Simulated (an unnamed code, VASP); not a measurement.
**Fe in VASP and in the unnamed code**

INCAR

```
SYSTEM = Fe
  PREC = Accurate
  ENCUT = 520
  EDIFF = 1E-7
  ISMEAR = -1
  SIGMA = 0.05
  LREAL = .False.
  LASPH = .True.
  NELM = 150
  ALGO = Normal
  ISIF = 2
  LWAVE = .False.
  LCHARG = .False.
  ISPIN = 2
  MAGMOM = 1.988
  LORBIT = 11
  LMAXMIX = 4
  NBANDS = 14
```

File KPOINTS:

```
Automatic mesh
0
Gamma
  26 26 26
  0 0 0
```

POSCAR

```
Fe
1.0
   -1.3369190656      1.3369190656      1.3369190656
    1.3369190656     -1.3369190656      1.3369190656
    1.3369190656      1.3369190656     -1.3369190656
Fe
1
Direct
    0.0000000000      0.0000000000      0.0000000000
```

Input for the unnamed code:

```yaml
crystal:
  lattice:
    - [-1.3369190656, 1.3369190656, 1.3369190656]
    - [1.3369190656, -1.3369190656, 1.3369190656]
    - [1.3369190656, 1.3369190656, -1.3369190656]
  atoms:
    - { symbol: Fe, position: [0.0, 0.0, 0.0], spin: 1.988 }
hamiltonian:
  xc: lda
  pseudopotentials:
    kind: paw
    paw:
      Fe: "pseudopotentials/Fe.paw"
basis:
  ecutwfc: 420
  fft_grid_basis: typed
kpoints:
  mp_grid: { grid: [26, 26, 26], shift: [0, 0, 0] }
magnetization:
  spin_polarized: true
scf:
  occupations: { method: fermi_dirac, width: 0.05 }
output:
  stress: true
```

Alike in both runs: task single point; functional LDA; k mesh 26 × 26 × 26; occupations fermi-dirac, width 0.05 eV; collinear spin.

|  | VASP | unnamed code |
| --- | --- | --- |
| version | VASP 6.6.1 | unnamed code |
| potentials or method | VASP PAW LDA potentials, release 64 (Fe), cutoff 520 eV | plane waves (420 eV) with PAW, scalar-relativistic |
| valence electrons in the cell | 8 | 16 |

```tsv
	VASP	unnamed code	unnamed code less VASP
pressure (GPa)	24.8	26.3	+1.49
net moment per atom (μB)	1.80	1.85	+0.054
size of the moment on the site where the two differ most (μB)	1.76	1.84	+0.082
```

LDA's correlation is that of Perdew and Zunger in VASP and of Perdew and Wang (1992) in the unnamed code. Site moments also hang on the region over which each program counts them. VASP's potentials hold 8 valence electrons a cell and the unnamed code's 16, so a difference there can come from the potentials and not from the codes.
